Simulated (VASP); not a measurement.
# ZnS (F-43m) in VASP: a series of runs

ZnS is run at these levels: LDA; tasks: single point.

All numbers are computed with VASP 6.6.1; they aren't measurements. Logs are shortened: lines on timing, memory, paths and dates and some standing lists are left out, and cuts for length are marked.

## 1. The cell of the first run

It takes space group F-43m (No. 216, cubic). The conventional cell has a = 5.405 Å, b = 5.405 Å, c = 5.405 Å, α = 90.00°, β = 90.00°, γ = 90.00°. Zn (site symmetry -43m) has 4 S at 2.34 Å within 3.1 Å. Within 3.1 Å of S (site symmetry -43m) lie 4 Zn at 2.34 Å.

## 2. Single point, LDA

The input, INCAR:

```
  PREC = Accurate
  ENCUT = 500
  EDIFF = 1E-6
  ISMEAR = 0
  SIGMA = 0.05
  LREAL = False
  LASPH = True
  NELM = 120
  ALGO = Normal
  ISIF = 2
  LWAVE = False
  LCHARG = False
  GGA = CA
  NBANDS = 16
  GGA_COMPAT = False
```

The input, KPOINTS:

```
Automatic mesh
0
Gamma
  6 6 6
```

The input, POSCAR:

```
ZnS
1.0
    0.0000000000      2.7023664621      2.7023664621
    2.7023664621      0.0000000000      2.7023664621
    2.7023664621      2.7023664621      0.0000000000
Zn S
1 1
Direct
    0.0000000000      0.0000000000      0.0000000000
    0.2500000000      0.2500000000      0.2500000000
```

Potentials or basis: VASP PAW LDA potentials, release 64 (Zn, S).

Started as:

```
$ cat potpaw_LDA.64/Zn/POTCAR potpaw_LDA.64/S/POTCAR > POTCAR
$ mpirun -np 1 vasp_std > vasp.out
```

OUTCAR:

```text
PREC = Accurate
   ENCUT = 500
   EDIFF = 1E-6
   ISMEAR = 0
   LREAL = False
   LASPH = True
   NELM = 120
   ISIF = 2
   GGA = CA

 ion  position               nearest neighbor table
   1  0.000  0.000  0.000-   2 2.34   2 2.34   2 2.34   2 2.34
   2  0.250  0.250  0.250-   1 2.34   1 2.34   1 2.34   1 2.34

  LATTYP: Found a face centered cubic cell.
 ALAT       =     5.4047329242

  Lattice vectors:

 A1 = (   0.0000000000,   2.7023664621,   2.7023664621)
 A2 = (   2.7023664621,   0.0000000000,   2.7023664621)
 A3 = (   2.7023664621,   2.7023664621,   0.0000000000)

Analysis of symmetry for initial positions (statically):
=====================================================================
 Subroutine PRICEL returns:
 Original cell was already a primitive cell.

 Routine SETGRP: Setting up the symmetry group for a
 face centered cubic supercell.

 Subroutine GETGRP returns: Found 24 space group operations
 (whereof 24 operations were pure point group operations)
 out of a pool of 48 trial point group operations.

The static configuration has the point symmetry T_d .

Analysis of symmetry for dynamics (positions and initial velocities):
=====================================================================
 Subroutine PRICEL returns:
 Original cell was already a primitive cell.

 Routine SETGRP: Setting up the symmetry group for a
 face centered cubic supercell.

 Subroutine GETGRP returns: Found 24 space group operations
 (whereof 24 operations were pure point group operations)
 out of a pool of 48 trial point group operations.

The dynamic configuration has the point symmetry T_d .

 Subroutine INISYM returns: Found 24 space group operations
 (whereof 24 operations are pure point group operations),
 and found     1 'primitive' translations

----------------------------------------------------------------------------------------

                                     Primitive cell

  volume of cell :      39.4696

  direct lattice vectors                    reciprocal lattice vectors
     0.000000000  2.702366462  2.702366462    -0.185023019  0.185023019  0.185023019
     2.702366462  0.000000000  2.702366462     0.185023019 -0.185023019  0.185023019
     2.702366462  2.702366462  0.000000000     0.185023019  0.185023019 -0.185023019

  length of vectors
     3.821723301  3.821723301  3.821723301     0.320469269  0.320469269  0.320469269

  position of ions in fractional coordinates (direct lattice)
     0.000000000  0.000000000  0.000000000
     0.250000000  0.250000000  0.250000000

  ion indices of the primitive-cell ions
   primitive index   ion index
                 1           1
                 2           2

----------------------------------------------------------------------------------------

 KPOINTS: Automatic mesh

Automatic generation of k-mesh.
 Grid dimensions read from file:
 generate k-points for:    6    6    6

 Generating k-lattice:

  Cartesian coordinates                     Fractional coordinates (reciprocal lattice)
    -0.030837170  0.030837170  0.030837170     0.166666667  0.000000000  0.000000000
     0.030837170 -0.030837170  0.030837170     0.000000000  0.166666667  0.000000000
     0.030837170  0.030837170 -0.030837170     0.000000000  0.000000000  0.166666667

  Length of vectors
     0.053411545  0.053411545  0.053411545

  Shift w.r.t. Gamma in fractional coordinates (k-lattice)
     0.000000000  0.000000000  0.000000000

 Subroutine IBZKPT returns following result:
 ===========================================

 Found     16 irreducible k-points:

 Following reciprocal coordinates:
            Coordinates               Weight
  0.000000  0.000000  0.000000      1.000000
  0.166667  0.000000  0.000000      8.000000
  0.333333  0.000000  0.000000      8.000000
  0.500000  0.000000  0.000000      4.000000
  0.166667  0.166667  0.000000      6.000000
  0.333333  0.166667  0.000000     24.000000
[... 8 lines left out ...]
 -0.333333  0.333333  0.166667     24.000000
 -0.333333  0.500000  0.166667     12.000000
   k-points           NKPTS =     16   k-points in BZ     NKDIM =     16   number of bands    NBANDS=     16
   number of dos      NEDOS =    301   number of ions     NIONS =      2
   total plane-waves  NPLWV =  21952
   dimension x,y,z NGX =    28 NGY =   28 NGZ =   28
   dimension x,y,z NGXF=    56 NGYF=   56 NGZF=   56
   ions per type =               1   1
   NGX,Y,Z   is equivalent  to a cutoff of  12.18, 12.18, 12.18 a.u.
   NGXF,Y,Z  is equivalent  to a cutoff of  24.36, 24.36, 24.36 a.u.
 SYSTEM =  unknown system
   PREC   = accura    normal or accurate (medium, high low for compatibility)
   ISTART =      0    job   : 0-new  1-cont  2-samecut
   ICHARG =      2    charge: 1-file 2-atom 10-const
   ISPIN  =      1    spin polarized calculation?
   LNONCOLLINEAR =      F non collinear calculations
   LSORBIT =      F    spin-orbit coupling
   LASPH  =      T    aspherical Exc in radial PAW
   ENCUT  =  500.0 eV  36.75 Ry    6.06 a.u.   6.97  6.97  6.97*2*pi/ulx,y,z
   NELM   =    120;   NELMIN=  2; NELMDL= -5     # of ELM steps
   EDIFF  = 0.1E-05   stopping-criterion for ELM
   LREAL  =      F    real-space projection
   EDIFFG = 0.1E-04   stopping-criterion for IOM
   NSW    =      0    number of steps for IOM
   IBRION =     -1    ionic relax: 0-MD 1-quasi-New 2-CG
   NFREE  =      0    steps in history (QN), initial steepest desc. (CG)
   ISIF   =      2    stress and relaxation
   ISYM   =      2    0-nonsym 1-usesym 2-fastsym
   POTIM  = 0.5000    time-step for ionic-motion
   TEBEG  =    0.0;   TEEND  =   0.0 temperature during run
   PSTRESS=    0.0 pullay stress
   NELECT =      18.0000    total number of electrons
   NUPDOWN=      -1.0000    fix difference up-down
   EMIN   =  10.00;   EMAX   =-10.00  energy-range for DOS
   EFERMI =   0.00;   METHOD = LEGACY
   ISMEAR =     0;   SIGMA  =   0.05  broadening in eV -4-tet -1-fermi 0-gaus
   EFERMI_NEDOS =   21; number of points for ismear=-14 and -15
   IALGO  =     38    algorithm
   IMIX   =      4    mixing-type and parameters
     AMIX     =   0.40;   BMIX     =  1.00
     AMIX_MAG =   1.60;   BMIX_MAG =  1.00
  volume/ion in A,a.u.               =      19.73       133.18
  Fermi-wavevector in a.u.,A,eV,Ry     =   1.260119  2.381279 21.604676  1.587899
  Thomas-Fermi vector in A             =   2.393644
   LORBIT       =      0    0 simple, 1 ext, 2 COOP (PROOUT), +10 PAW based schemes
   GGA     = CA    functional components
   LHFCALC =     F    Hartree Fock is set to
   AEXX    =    0.0000 exact exchange contribution
   IVDW    =     0    specifies the selected vdW correction
   LEPSILON=     F    determine dielectric tensor
   LRPA    =     F    only Hartree local field effects (RPA)
 non-spin polarized calculation
 Gauss-broadening in eV      SIGMA  =   0.05
  energy-cutoff  :      500.00
  volume of cell :       39.47
 maximum number of plane-waves:      1018
   NGX = 13   NGY = 13   NGZ = 13

 number of electron      18.0000000 magnetization

 Free energy of the ion-electron system (eV)
  ---------------------------------------------------
  ext. energy  EPLUGINS =         0.00000000
  ---------------------------------------------------
  free energy    TOTEN  =        -8.17274206 eV

  energy without entropy =       -8.17274206  energy(sigma->0) =       -8.17274206

 E-fermi :   2.1598     XC(G=0): -10.0366

 val. band max:        1.9243228807   @ k =   0.0000   0.0000   0.0000
 cond. band min:       3.8096935170   @ k =   0.0000   0.0000   0.0000
 fundamental gap:      1.8853706363
 Fermi energy:         2.1598424219

 k-point     1 :       0.0000    0.0000    0.0000
  band No.  band energies     occupation
      1     -11.1816      2.00000
      2      -4.5734      2.00000
      3      -4.5734      2.00000
      4      -4.5734      2.00000
      5      -4.0929      2.00000
      6      -4.0929      2.00000
[... 8 lines left out ...]
     15      13.6754      0.00000
     16      13.6754      0.00000

 k-point     2 :       0.1667    0.0000    0.0000
  band No.  band energies     occupation
      1     -10.9745      2.00000
      2      -4.5655      2.00000
      3      -4.5388      2.00000
      4      -4.5388      2.00000
      5      -4.0949      2.00000
      6      -4.0949      2.00000
[... 8 lines left out ...]
     15      12.8284      0.00000
     16      14.3025      0.00000

 k-point     3 :       0.3333    0.0000    0.0000
  band No.  band energies     occupation
      1     -10.5035      2.00000
      2      -4.4816      2.00000
      3      -4.4816      2.00000
      4      -4.4049      2.00000
      5      -4.0814      2.00000
      6      -4.0814      2.00000
[... 8 lines left out ...]
     15      13.4292      0.00000
     16      13.4761      0.00000

 k-point     4 :       0.5000    0.0000    0.0000
  band No.  band energies     occupation
      1     -10.2297      2.00000
      2      -4.4617      2.00000
      3      -4.4617      2.00000
      4      -4.0631      2.00000
      5      -4.0631      2.00000
      6      -3.8846      2.00000
[... 8 lines left out ...]
     15      15.3076      0.00000
     16      15.3076      0.00000
[... 172 lines left out ...]
 k-point    14 :       0.5000    0.3333    0.1667
  band No.  band energies     occupation
      1     -10.1766      2.00000
      2      -4.4786      2.00000
      3      -4.3998      2.00000
      4      -4.2821      2.00000
      5      -4.0697      2.00000
      6      -4.0129      2.00000
[... 8 lines left out ...]
     15      15.7416      0.00000
     16      16.4133      0.00000

 k-point    15 :      -0.3333    0.3333    0.1667
  band No.  band energies     occupation
      1      -9.9905      2.00000
      2      -4.4423      2.00000
      3      -4.3590      2.00000
      4      -4.1450      2.00000
      5      -4.1005      2.00000
      6      -3.7684      2.00000
[... 8 lines left out ...]
     15      15.4965      0.00000
     16      16.2865      0.00000

 k-point    16 :      -0.3333    0.5000    0.1667
  band No.  band energies     occupation
      1      -9.9053      2.00000
      2      -4.4802      2.00000
      3      -4.2908      2.00000
      4      -4.2017      2.00000
      5      -4.0696      2.00000
      6      -3.7283      2.00000
[... 8 lines left out ...]
     15      15.8095      0.00000
     16      16.5927      0.00000

------------------------ aborting loop because EDIFF is reached ----------------------------------------

  FORCE on cell =-STRESS in cart. coord.  units (eV):
  Direction    XX          YY          ZZ          XY          YZ          ZX
  --------------------------------------------------------------------------------------
  -------------------------------------------------------------------------------------
  Total       -1.0742973     -1.0742973     -1.0742973      0.0000000      0.0000000      0.0000000
  in kB      -43.6086220    -43.6086220    -43.6086220      0.0000000      0.0000000      0.0000000
  external PRESSURE =     -43.6086220 kB  Pullay stress =       0.0000000 kB

 VOLUME and BASIS-vectors are now :
 -----------------------------------------------------------------------------
  energy-cutoff  :      500.00
  volume of cell :       39.47
      direct lattice vectors                 reciprocal lattice vectors
     0.000000000  2.702366462  2.702366462    -0.185023019  0.185023019  0.185023019
     2.702366462  0.000000000  2.702366462     0.185023019 -0.185023019  0.185023019
     2.702366462  2.702366462  0.000000000     0.185023019  0.185023019 -0.185023019

 POSITION                                       TOTAL-FORCE (eV/Angst)
 -----------------------------------------------------------------------------------
      0.00000      0.00000      0.00000         0.000000      0.000000      0.000000
      1.35118      1.35118      1.35118        -0.000000     -0.000000     -0.000000
 -----------------------------------------------------------------------------------
    total drift:                                0.000000      0.000000      0.000000

  FREE ENERGIE OF THE ION-ELECTRON SYSTEM (eV)
  ---------------------------------------------------
  free  energy   TOTEN  =        -8.1727420570 eV

  energy  without entropy=       -8.1727420570  energy(sigma->0) =       -8.17274206
```

Run time: 7.5 s. Hardware: 1 thread of Intel Xeon (Emerald Rapids), shared host; peak memory 0.14 GiB.

What came out:

| Item | Value |
| --- | --- |
| Free energy | -8.1727 eV |
| Pressure | -4.4 GPa |
| Band gap on the k mesh | 1.89 eV |

Caveat: the cell stands under tension.

## 3. Single point, LDA (18.56 Å³/atom)

This run uses another cell than the first one, of 18.56 Å³/atom.

The input, INCAR:

```
PREC     = Accurate       # precision mode
ENCUT    = 500            # plane-wave cutoff, eV
EDIFF    = 1E-6           # SCF threshold, eV
ISMEAR   = 0              # smearing method
SIGMA    = 0.02           # smearing width, eV
LREAL    = F              # projectors in reciprocal space
LASPH    = T              # aspherical terms in the spheres
NELM     = 120            # most SCF steps
ALGO     = Normal         # electronic algorithm
ISIF     = 2              # what is computed and relaxed
LWAVE    = F              # write WAVECAR
LCHARG   = F              # write CHGCAR
GGA      = CA             # functional
NBANDS   = 16             # bands
GGA_COMPAT= F
```

The input, KPOINTS:

```
regular mesh
0
Gamma
  6 6 6
```

The input, POSCAR:

```
ZnS
1.0
    0.0000000000      2.6475000000      2.6475000000
    2.6475000000      0.0000000000      2.6475000000
    2.6475000000      2.6475000000      0.0000000000
Zn S
1 1
Direct
    0.0000000000      0.0000000000      0.0000000000
    0.2500000000      0.2500000000      0.2500000000
```

Potentials or basis: VASP PAW LDA potentials, release 64 (Zn, S).

Started as:

```
$ cat potpaw_LDA.64/Zn/POTCAR potpaw_LDA.64/S/POTCAR > POTCAR
$ mpirun -np 1 vasp_std > vasp.out
```

Run time: 8.4 s. Hardware: 1 thread of Intel Xeon 8481C, shared host; peak memory 0.14 GiB.

Results (log left out):

```
Free energy            : -8.2036 eV
Pressure               : 0.3 GPa
Band gap on the k mesh : 2.16 eV
```

Levels at points of the mesh, in eV from the valence-band top:
| k point | band 5 | band 6 | band 7 | band 8 | band 9 | band 10 | band 11 | band 12 | band 13 | band 14 |
| --- | --- | --- | --- | --- | --- | --- | --- | --- | --- | --- |
| (0.00, 0.00, 0.00) | -6.21 | -6.21 | 0.00 | 0.00 | 0.00 | 2.16 | 6.21 | 6.21 | 6.21 | 11.83 |
| (0.50, 0.00, 0.00) | -6.17 | -5.99 | -5.79 | -0.97 | -0.97 | 3.23 | 6.75 | 6.75 | 8.85 | 12.15 |
| (0.50, 0.50, 0.00) | -6.12 | -5.96 | -4.91 | -2.48 | -2.48 | 3.05 | 3.88 | 11.17 | 12.20 | 12.20 |

## 4. Single point, LDA

This run uses another cell than the first one, of 21.27 Å³/atom.

The input, INCAR:

```
SYSTEM = ZnS
PREC = Accurate
ENCUT = 500
EDIFF = 1E-6
ISMEAR = 0
SIGMA = 0.05
LREAL = .False.
LASPH = .True.
NELM = 120
ALGO = Normal
ISIF = 2
LWAVE = .False.
LCHARG = .False.
NBANDS = 16
GGA_COMPAT = .False.
```

The input, KPOINTS:

```
regular mesh
0
Gamma
  6 6 6
  0 0 0
```

The input, POSCAR:

```
ZnS
1.0
    0.0000000000      2.7705884718      2.7705884718
    2.7705884718      0.0000000000      2.7705884718
    2.7705884718      2.7705884718      0.0000000000
Zn S
1 1
Direct
    0.0000000000      0.0000000000      0.0000000000
    0.2500000000      0.2500000000      0.2500000000
```

Started as:

```
$ cat potpaw_LDA.64/Zn/POTCAR potpaw_LDA.64/S/POTCAR > POTCAR
$ mpirun -np 1 vasp_std > vasp.out
```

Run time: 8.7 s. Hardware: 1 thread of Intel Xeon 8481C, shared host; peak memory 0.14 GiB.

The run converged. Its results:

```yaml
Free_energy: -8.0474 eV
Pressure: -8.5 GPa
Band_gap_on_the_k_mesh: 1.56 eV
```

Levels at points of the mesh, in eV from the valence-band top:
```tsv
k point	band 5	band 6	band 7	band 8	band 9	band 10	band 11	band 12	band 13	band 14
(0.00, 0.00, 0.00)	-5.83	-5.83	0.00	0.00	0.00	1.56	6.28	6.28	6.28	11.09
(0.50, 0.00, 0.00)	-5.81	-5.65	-4.91	-0.77	-0.77	2.95	6.81	6.81	8.33	11.52
(0.50, 0.50, 0.00)	-5.77	-5.64	-4.37	-1.99	-1.99	3.34	3.88	10.21	11.26	11.26
```

Caveat: the cell stands under tension.

## 5. Single point, LDA

This run uses another cell than the first one, of 18.56 Å³/atom.

The input, INCAR:

```
SYSTEM = ZnS
PREC = Accurate
ENCUT = 500
EDIFF = 1E-6
ISMEAR = 0
SIGMA = 0.05
LREAL = .FALSE.
LASPH = .TRUE.
NELM = 120
ALGO = Normal
ISIF = 2
LWAVE = .FALSE.
LCHARG = .FALSE.
GGA = CA
NBANDS = 16
GGA_COMPAT = .FALSE.
```

The input, KPOINTS:

```
Automatic mesh
0
G
  6 6 6
  0 0 0
```

The input, POSCAR:

```
ZnS
1.0
    0.0000000000      2.6475296741      2.6475296741
    2.6475296741      0.0000000000      2.6475296741
    2.6475296741      2.6475296741      0.0000000000
Zn S
1 1
Direct
    0.0000000000      0.0000000000      0.0000000000
    0.2500000000      0.2500000000      0.2500000000
```

Started as:

```
$ cat potpaw_LDA.64/Zn/POTCAR potpaw_LDA.64/S/POTCAR > POTCAR
$ mpirun -np 1 vasp_std > vasp.out
```

Wall time 7.4 s (1 thread of Intel Xeon 8481C, shared host); peak memory 0.14 GiB.

It converged, with:

* Free energy: -8.2036 eV
* Pressure: 0.3 GPa
* Band gap on the k mesh: 2.16 eV

Levels at points of the mesh, in eV from the valence-band top:
```tsv
k point	band 7	band 8	band 9	band 10	band 11	band 12
(0.00, 0.00, 0.00)	0.00	0.00	0.00	2.16	6.21	6.21
(0.50, 0.00, 0.00)	-5.79	-0.97	-0.97	3.23	6.75	6.75
(0.50, 0.50, 0.00)	-4.91	-2.48	-2.48	3.05	3.88	11.17
```

## 6. Overview

```csv
cell,smearing,gap on the mesh (eV),pressure (GPa)
"a = 3.822 Å, angles 60.0°, 2 atoms",gaussian 0.05 eV,1.89,-4.4
"a = 3.744 Å, angles 60.0°, 2 atoms",gaussian 0.02 eV,2.16,0.3
"a = 3.918 Å, angles 60.0°, 2 atoms",gaussian 0.05 eV,1.56,-8.5
"a = 3.744 Å, angles 60.0°, 2 atoms",gaussian 0.05 eV,2.16,0.3
```

Alike in all rows: task single point; level LDA; potentials or basis VASP PAW LDA potentials, release 64 (Zn, S); no spin polarisation; k mesh 6 × 6 × 6; cutoff (eV) 500.

Caveats: the cell stands under tension (at least some runs).

Total energies depend on the potentials used, so only differences within one code and one set of settings carry meaning.
